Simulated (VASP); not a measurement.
CClH3: single point with PBE+D4

The system is CClH3, in a box.

```
C Cl H
1.0
    12.76707    0.00000    0.00000
     0.00000   13.26707    0.00000
     0.00000    0.00000   13.76707
C Cl H
1 1 3
Direct
  0.49971 0.51448 0.49583
  0.53761 0.39988 0.55477
  0.55738 0.57256 0.51337
  0.42222 0.53619 0.52245
  0.49747 0.50112 0.41750
```

```yaml
Program: VASP 6.6.1
Task: single point
Functional: PBE
Dispersion: D4
Potentials_or_basis: VASP PAW PBE potentials, release 64 (C, Cl, H)
Cutoff: 520 eV
k_mesh: 1 × 1 × 1
Occupations: gaussian, width 0.005 eV
Spin: no spin polarisation
Dipole_correction: no
Further_INCAR_settings: ALGO = Normal; EDIFF = 1e-06; NBANDS = 15; NELMDL = -8
```

```
Largest force                   : 0.122 eV/Å
Gap between the frontier levels : 6.22 eV
Dispersion energy per atom      : -0.010 eV
```

Forces in eV/Å, atoms in the order of the input:
```
C    0.015 -0.111  0.050
Cl  -0.023  0.074 -0.039
H    0.024  0.029  0.007
H   -0.014  0.008  0.003
H   -0.002  0.000 -0.021
```

Levels at points of the mesh, in eV from the valence-band top:
```tsv
k point	band 4	band 5	band 6	band 7	band 8	band 9	band 10	band 11
(0.00, 0.00, 0.00)	-3.88	-3.19	0.00	0.00	6.22	6.63	7.39	7.46
```

Wall time 4.7 min on 1 thread of Intel Xeon 8481C (shared host), peak memory 1.7 GiB.
